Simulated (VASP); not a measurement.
# LaH2Rh3 (R-3m) in VASP: single point with PBE

Aim: the single point of LaH2Rh3 with PBE.

All numbers are computed with VASP 6.6.1; they aren't measurements. Logs are shortened: lines on timing, memory, paths and dates and some standing lists are left out, and cuts for length are marked.

**1. The cell of the first run**

Symmetry: R-3m, No. 166, trigonal system. The conventional cell has a = 4.675 Å, b = 4.675 Å, c = 12.725 Å, α = 90.00°, β = 90.00°, γ = 120.00°. Within 3.5 Å of La (site symmetry -3m) lie 14 Rh at 2.55 to 3.43 Å and 6 H at 2.72 Å. Within 2.4 Å of H (site symmetry 3m) lie 2 Rh at 1.79 to 2.03 Å. Rh (site symmetry -3m) has 2 H at 1.79 Å within 2.4 Å. Within 2.9 Å of Rh (site symmetry 3m) lie 1 H at 2.03 Å and 1 La at 2.55 Å and 6 Rh at 2.73 to 2.83 Å.

**2. Single point, PBE**

Input file INCAR:

```
PREC = Accurate
ENCUT = 520
EDIFF = 1E-6
ISMEAR = 0
SIGMA = 0.1
LREAL = False
LASPH = True
NELM = 100
ALGO = Normal
ISIF = 2
LWAVE = False
LCHARG = True
GGA = PE
LELF = True
LVHAR = True
NBANDS = 38
```

Input file KPOINTS:

```
regular mesh
0
Gamma
  12 12 12
```

Input file POSCAR:

```
LaH2Rh3
1.0
    2.3376986760      1.3496709599      4.2415484281
   -2.3376986760      1.3496709599      4.2415484281
    0.0000000000     -2.6993419198      4.2415484281
La H Rh
1 2 3
Direct
    0.5000000000      0.5000000000      0.5000000000
    0.1408143791      0.1408143791      0.1408143791
    0.8591856209      0.8591856209      0.8591856209
    0.0000000000      0.0000000000      0.0000000000
    0.2999914940      0.2999914940      0.2999914940
    0.7000085060      0.7000085060      0.7000085060
```

Potentials or basis: VASP PAW PBE potentials, release 64 (La, H, Rh_pv).

On the command line:

```bash
> cat potpaw_PBE.64/La/POTCAR potpaw_PBE.64/H/POTCAR potpaw_PBE.64/Rh_pv/POTCAR > POTCAR
> mpirun -np 1 vasp_std > vasp.out
```

OUTCAR:

```text
PREC = Accurate
   ENCUT = 520
   EDIFF = 1E-6
   ISMEAR = 0
   LREAL = False
   LASPH = True
   NELM = 100
   ISIF = 2
   GGA = PE

 ion  position               nearest neighbor table
   1  0.500  0.500  0.500-   5 2.55   6 2.55   5 3.19   5 3.19   6 3.19   6 3.19   5 3.19   6 3.19
                             4 3.43   4 3.43   4 3.43   4 3.43   4 3.43   4 3.43
   2  0.141  0.141  0.141-   4 1.79   5 2.03
   3  0.859  0.859  0.859-   4 1.79   6 2.03
   4  0.000  0.000  0.000-   2 1.79   3 1.79   6 2.73   6 2.73   5 2.73   5 2.73   6 2.73   5 2.73
                             1 3.43   1 3.43   1 3.43   1 3.43   1 3.43   1 3.43
   5  0.300  0.300  0.300-   2 2.03   1 2.55   4 2.73   4 2.73   4 2.73   6 2.83   6 2.83   6 2.83
                             1 3.19   1 3.19   1 3.19
   6  0.700  0.700  0.700-   3 2.03   1 2.55   4 2.73   4 2.73   4 2.73   5 2.83   5 2.83   5 2.83
                             1 3.19   1 3.19   1 3.19

  LATTYP: Found a trigonal (rhomboedric) cell.
 ALAT       =     5.0276415811
 COS(alpha) =     0.5676072150

  Lattice vectors:

 A1 = (   2.3376986760,   1.3496709599,   4.2415484281)
 A2 = (  -2.3376986760,   1.3496709599,   4.2415484281)
 A3 = (   0.0000000000,  -2.6993419198,   4.2415484281)

Analysis of symmetry for initial positions (statically):
=====================================================================
 Subroutine PRICEL returns:
 Original cell was already a primitive cell.

 Routine SETGRP: Setting up the symmetry group for a
 trigonal (rhombohedral) supercell.

 Subroutine GETGRP returns: Found 12 space group operations
 (whereof 12 operations were pure point group operations)
 out of a pool of 12 trial point group operations.

The static configuration has the point symmetry D_3d.

Analysis of symmetry for dynamics (positions and initial velocities):
=====================================================================
 Subroutine PRICEL returns:
 Original cell was already a primitive cell.

 Routine SETGRP: Setting up the symmetry group for a
 trigonal (rhombohedral) supercell.

 Subroutine GETGRP returns: Found 12 space group operations
 (whereof 12 operations were pure point group operations)
 out of a pool of 12 trial point group operations.

The dynamic configuration has the point symmetry D_3d.

 Subroutine INISYM returns: Found 12 space group operations
 (whereof 12 operations are pure point group operations),
 and found     1 'primitive' translations

----------------------------------------------------------------------------------------

                                     Primitive cell

  volume of cell :      80.2957

  direct lattice vectors                    reciprocal lattice vectors
     2.337698676  1.349670960  4.241548428     0.213885564  0.123486888  0.078587652
    -2.337698676  1.349670960  4.241548428    -0.213885564  0.123486888  0.078587652
     0.000000000 -2.699341920  4.241548428     0.000000000 -0.246973776  0.078587652

  length of vectors
     5.027641581  5.027641581  5.027641581     0.259175742  0.259175742  0.259175742

  position of ions in fractional coordinates (direct lattice)
     0.500000000  0.500000000  0.500000000
     0.140814379  0.140814379  0.140814379
     0.859185621  0.859185621  0.859185621
     0.000000000  0.000000000  0.000000000
     0.299991494  0.299991494  0.299991494
     0.700008506  0.700008506  0.700008506

  ion indices of the primitive-cell ions
   primitive index   ion index
                 1           1
                 2           2
                 3           3
                 4           4
                 5           5
                 6           6

----------------------------------------------------------------------------------------

 KPOINTS: regular mesh

Automatic generation of k-mesh.
 Grid dimensions read from file:
 generate k-points for:   12   12   12

 Generating k-lattice:

  Cartesian coordinates                     Fractional coordinates (reciprocal lattice)
     0.017823797  0.010290574  0.006548971     0.083333333  0.000000000 -0.000000000
    -0.017823797  0.010290574  0.006548971     0.000000000  0.083333333 -0.000000000
     0.000000000 -0.020581148  0.006548971    -0.000000000 -0.000000000  0.083333333

  Length of vectors
     0.021597978  0.021597978  0.021597978

  Shift w.r.t. Gamma in fractional coordinates (k-lattice)
     0.000000000  0.000000000  0.000000000

 Subroutine IBZKPT returns following result:
 ===========================================

 Found    189 irreducible k-points:

 Following reciprocal coordinates:
            Coordinates               Weight
  0.000000  0.000000  0.000000      1.000000
  0.083333 -0.000000 -0.000000      6.000000
  0.166667 -0.000000 -0.000000      6.000000
  0.250000 -0.000000 -0.000000      6.000000
  0.333333 -0.000000  0.000000      6.000000
  0.416667  0.000000 -0.000000      6.000000
[... 16 lines left out ...]
  0.500000  0.166667 -0.000000     12.000000
 -0.416667  0.166667 -0.000000     12.000000
 [... further k-points ...]
   k-points           NKPTS =    189   k-points in BZ     NKDIM =    189   number of bands    NBANDS=     38
   number of dos      NEDOS =    301   number of ions     NIONS =      6
   total plane-waves  NPLWV =  64000
   dimension x,y,z NGX =    40 NGY =   40 NGZ =   40
   dimension x,y,z NGXF=    80 NGYF=   80 NGZF=   80
   ions per type =               1   2   3
   NGX,Y,Z   is equivalent  to a cutoff of  13.23, 13.23, 13.23 a.u.
   NGXF,Y,Z  is equivalent  to a cutoff of  26.45, 26.45, 26.45 a.u.
 SYSTEM =  unknown system
   PREC   = accura    normal or accurate (medium, high low for compatibility)
   ISTART =      0    job   : 0-new  1-cont  2-samecut
   ICHARG =      2    charge: 1-file 2-atom 10-const
   ISPIN  =      1    spin polarized calculation?
   LNONCOLLINEAR =      F non collinear calculations
   LSORBIT =      F    spin-orbit coupling
   LASPH  =      T    aspherical Exc in radial PAW
   ENCUT  =  520.0 eV  38.22 Ry    6.18 a.u.   9.35  9.35  9.35*2*pi/ulx,y,z
   NELM   =    100;   NELMIN=  2; NELMDL= -5     # of ELM steps
   EDIFF  = 0.1E-05   stopping-criterion for ELM
   LREAL  =      F    real-space projection
   EDIFFG = 0.1E-04   stopping-criterion for IOM
   NSW    =      0    number of steps for IOM
   IBRION =     -1    ionic relax: 0-MD 1-quasi-New 2-CG
   NFREE  =      0    steps in history (QN), initial steepest desc. (CG)
   ISIF   =      2    stress and relaxation
   ISYM   =      2    0-nonsym 1-usesym 2-fastsym
   POTIM  = 0.5000    time-step for ionic-motion
   TEBEG  =    0.0;   TEEND  =   0.0 temperature during run
   PSTRESS=    0.0 pullay stress
   NELECT =      58.0000    total number of electrons
   NUPDOWN=      -1.0000    fix difference up-down
   EMIN   =  10.00;   EMAX   =-10.00  energy-range for DOS
   EFERMI =   0.00;   METHOD = LEGACY
   ISMEAR =     0;   SIGMA  =   0.10  broadening in eV -4-tet -1-fermi 0-gaus
   EFERMI_NEDOS =   21; number of points for ismear=-14 and -15
   IALGO  =     38    algorithm
   IMIX   =      4    mixing-type and parameters
     AMIX     =   0.40;   BMIX     =  1.00
     AMIX_MAG =   1.60;   BMIX_MAG =  1.00
  volume/ion in A,a.u.               =      13.38        90.31
  Fermi-wavevector in a.u.,A,eV,Ry     =   1.468882  2.775784 29.356109  2.157613
  Thomas-Fermi vector in A             =   2.584326
   LORBIT       =      0    0 simple, 1 ext, 2 COOP (PROOUT), +10 PAW based schemes
   GGA     = PE    functional components
   LHFCALC =     F    Hartree Fock is set to
   AEXX    =    0.0000 exact exchange contribution
   IVDW    =     0    specifies the selected vdW correction
   LEPSILON=     F    determine dielectric tensor
   LRPA    =     F    only Hartree local field effects (RPA)
 non-spin polarized calculation
 Gauss-broadening in eV      SIGMA  =   0.10
  energy-cutoff  :      520.00
  volume of cell :       80.30
 maximum number of plane-waves:      2182
 NGX is ok and might be reduce to    40
   NGX = 19   NGY = 19   NGZ = 19

 number of electron      57.9999997 magnetization

 Free energy of the ion-electron system (eV)
  ---------------------------------------------------
  ext. energy  EPLUGINS =         0.00000000
  ---------------------------------------------------
  free energy    TOTEN  =       -35.20220161 eV

  energy without entropy =      -35.18299715  energy(sigma->0) =      -35.19259938

 E-fermi :   9.3731     XC(G=0): -12.1071

 val. band max:        9.3698042838   @ k =   0.5000   0.1667   0.1667
 cond. band min:       9.3738668015   @ k =   0.5000   0.4167   0.4167
 fundamental gap:      0.0040625177
 Fermi energy:         9.3730751955

 k-point     1 :       0.0000    0.0000    0.0000
  band No.  band energies     occupation
      1     -36.7992      2.00000
      2     -36.7992      2.00000
      3     -36.6903      2.00000
      4     -36.6903      2.00000
      5     -36.6650      2.00000
      6     -36.6300      2.00000
[... 30 lines left out ...]
     37      12.9573      0.00000
     38      13.0611      0.00000

 k-point     2 :       0.0833   -0.0000   -0.0000
  band No.  band energies     occupation
      1     -36.8083      2.00000
      2     -36.8042      2.00000
      3     -36.6847      2.00000
      4     -36.6789      2.00000
      5     -36.6559      2.00000
      6     -36.6310      2.00000
[... 30 lines left out ...]
     37      12.9580      0.00000
     38      13.0550      0.00000

 k-point     3 :       0.1667   -0.0000   -0.0000
  band No.  band energies     occupation
      1     -36.8278      2.00000
      2     -36.8113      2.00000
      3     -36.6773      2.00000
      4     -36.6528      2.00000
      5     -36.6346      2.00000
      6     -36.6290      2.00000
[... 30 lines left out ...]
     37      12.9979      0.00000
[... 781 lines left out ...]
 k-point    23 :       0.5000    0.1667   -0.0000
  band No.  band energies     occupation
      1     -36.8559      2.00000
      2     -36.7941      2.00000
      3     -36.6782      2.00000
      4     -36.6624      2.00000
      5     -36.6224      2.00000
      6     -36.6014      2.00000
[... 30 lines left out ...]
     37      13.0010      0.00000
     38      13.0378      0.00000

 k-point    24 :      -0.4167    0.1667   -0.0000
  band No.  band energies     occupation
      1     -36.8581      2.00000
      2     -36.7826      2.00000
      3     -36.6915      2.00000
      4     -36.6604      2.00000
      5     -36.6159      2.00000
      6     -36.6153      2.00000
[... 30 lines left out ...]
     37      12.9822      0.00000
     38      13.0358      0.00000

 [... further k-points ...]

------------------------ aborting loop because EDIFF is reached ----------------------------------------

  FORCE on cell =-STRESS in cart. coord.  units (eV):
  Direction    XX          YY          ZZ          XY          YZ          ZX
  --------------------------------------------------------------------------------------
  -------------------------------------------------------------------------------------
  Total       -0.0656811     -0.0656811      0.1842203      0.0000000      0.0000000      0.0000000
  in kB       -1.3105661     -1.3105661      3.6758344      0.0000000      0.0000000      0.0000000
  external PRESSURE =       0.3515674 kB  Pullay stress =       0.0000000 kB

 VOLUME and BASIS-vectors are now :
 -----------------------------------------------------------------------------
  energy-cutoff  :      520.00
  volume of cell :       80.30
      direct lattice vectors                 reciprocal lattice vectors
     2.337698676  1.349670960  4.241548428     0.213885564  0.123486888  0.078587652
    -2.337698676  1.349670960  4.241548428    -0.213885564  0.123486888  0.078587652
     0.000000000 -2.699341920  4.241548428     0.000000000 -0.246973776  0.078587652

 POSITION                                       TOTAL-FORCE (eV/Angst)
 -----------------------------------------------------------------------------------
      0.00000      0.00000      6.36232         0.000000      0.000000     -0.000000
      0.00000      0.00000      1.79181        -0.000000      0.000000      0.006120
      0.00000      0.00000     10.93283        -0.000000      0.000000     -0.006120
      0.00000      0.00000      0.00000        -0.000000      0.000000     -0.000000
      0.00000      0.00000      3.81729        -0.000000      0.000000     -0.044489
      0.00000      0.00000      8.90736        -0.000000     -0.000000      0.044489
 -----------------------------------------------------------------------------------
    total drift:                                0.000000     -0.000000      0.000000

  FREE ENERGIE OF THE ION-ELECTRON SYSTEM (eV)
  ---------------------------------------------------
  free  energy   TOTEN  =       -35.2022016135 eV

  energy  without entropy=      -35.1829971478  energy(sigma->0) =      -35.19259938
```

It took 15 min on 1 thread of Intel Xeon (Emerald Rapids), shared host; peak memory 0.66 GiB.

Results:

| Quantity | Value |
| --- | --- |
| Free energy | -35.2022 eV |
| Pressure | 0.0 GPa |
| Largest force | 0.044 eV/Å |
| Band gap on the k mesh | zero (bands 29 and 30 overlap by 1.11 eV) |

Forces in eV/Å, atoms in the order of the input:
```
La   0.000  0.000  0.000
H    0.000  0.000  0.006
H    0.000  0.000 -0.006
Rh   0.000  0.000  0.000
Rh   0.000  0.000 -0.044
Rh   0.000  0.000  0.044
```

Caveat: spin-orbit coupling is left out, which moves the levels of the heavy elements.
